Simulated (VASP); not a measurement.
Input of a VASP 6.6.1 run:

The input INCAR:

```
  PREC = Accurate
  ENCUT = 500
  EDIFF = 1E-6
  ISMEAR = 0
  SIGMA = 0.2
  LREAL = F
  LASPH = T
  NELM = 200
  ALGO = Normal
  ISIF = 2
  LWAVE = F
  LCHARG = T
  GGA = PE
  LELF = T
  LVHAR = T
  NBANDS = 30
  GGA_COMPAT = F
  LMAXMIX = 6
```

KPOINTS

```
regular mesh
0
Gamma
  3 3 3
```

The input POSCAR:

```
HoSiI4
1.0
    8.2660470602      0.0000000034      0.0000000000
   -4.1330235330      7.1586067413      0.0000000000
    0.0000000000      0.0000000000      4.1864345465
Ho Si I
1 1 4
Direct
    0.6666666667      0.3333333333      0.0000000000
    0.0000000000      0.0000000000      0.0000000000
    0.3333333333      0.6666666667      0.0000000000
    0.7086632661      0.8543316331      0.5000000000
    0.1456683669      0.8543316331      0.5000000000
    0.1456683669      0.2913367339      0.5000000000
```

Potentials or basis: VASP PAW PBE potentials, release 64 (Ho_3, Si, I), 4f in core.

The run is started by

```sh
$ cat potpaw_PBE.64/Ho_3/POTCAR potpaw_PBE.64/Si/POTCAR potpaw_PBE.64/I/POTCAR > POTCAR
$ mpirun -np 1 vasp_std > vasp.out
```

Problem. Estimate the largest force.

Solution. 0.007 eV/Å.

Problem. Estimate the pressure.

Solution. 0.1 GPa.

Problem. Predict the band gap on the k mesh.

Solution. Zero (an odd number of electrons rules out a gap without spin polarisation).

Forces on the atoms (eV/Å):
```
Ho   0.000  0.000  0.000
Si   0.000  0.000  0.000
I    0.000  0.000  0.000
I    0.006  0.003  0.000
I   -0.006  0.003  0.000
I    0.000 -0.007  0.000
```

Caveat: the k points lie up to 0.50 Å⁻¹ apart, too coarse for converged energies and pressures of a metal; spin-orbit coupling is left out, which moves the levels of the heavy elements; the 4f electrons are frozen in the core, so they carry no moment and show no levels; an odd number of electrons without spin polarisation forces a metal; a magnetic or distorted state may lie lower; the run has no spin polarisation. Spin polarisation is off, so any magnetic state and its effect on volume and gap are missing.

Time and hardware: the PBE single point behind this (6 atoms in its input) needed 33 s of wall time on one MPI rank of Intel Xeon 6975P-C (Granite Rapids). The host was shared, so the time is rough.
